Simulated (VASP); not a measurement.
Input of a VASP 6.6.1 run:

The input INCAR:

```
SYSTEM = CrTe2
  ALGO = Normal
  DIPOL = 0.5 0.5 0.295
  EDIFF = 1E-6
  ENCUT = 400
  GGA = PS
  GGA_COMPAT = .FALSE.
  IDIPOL = 3
  ISIF = 2
  ISMEAR = -1
  LASPH = .TRUE.
  LCHARG = .FALSE.
  LDIPOL = .TRUE.
  LREAL = .FALSE.
  LWAVE = .FALSE.
  NBANDS = 19
  NELM = 120
  NELMDL = -8
  PREC = Accurate
  SIGMA = 0.02
```

File KPOINTS:

```
Automatic mesh
0
Gamma
  6 6 1
  0 0 0.5
```

The input POSCAR:

```
CrTe2
1.0
    3.4951270166      0.0000000000      0.0000000000
   -1.7475635083      3.0268687859      0.0000000000
    0.0000000000      0.0000000000     30.5428866232
Cr Te
1 2
Direct
    0.0000000000      0.0000000000      0.2946676295
    0.3333333333      0.6666666667      0.3498892729
    0.6666666667      0.3333333333      0.2394459862
```

Potentials or basis: VASP PAW PBE potentials, release 64 (Cr_pv, Te).

The run is started by

```console
$ cat potpaw_PBE.64/Cr_pv/POTCAR potpaw_PBE.64/Te/POTCAR > POTCAR
$ mpirun -np 1 vasp_std > vasp.out
```

Problem. What does it give for the largest force?

Solution. 0.167 eV/Å.

Problem. Predict the band gap on the k mesh.

Solution. Zero (bands 12 and 13 overlap by 0.01 eV).

Forces in eV/Å, atoms in the order of the input:
```
Cr   0.000  0.000  0.000
Te   0.000  0.000 -0.167
Te   0.000  0.000  0.167
```

Caveat: the PAW data sets were made with another functional, which shifts forces and pressure a little; spin-orbit coupling is left out, which moves the levels of the heavy elements; the run has no spin polarisation. Spin polarisation is off, so any magnetic state and its effect on volume and gap are missing.

Time and hardware: the PBEsol single point behind this (3 atoms in its input) needed 55 s on one MPI rank of Intel Xeon 8481C. The host was shared with other jobs.
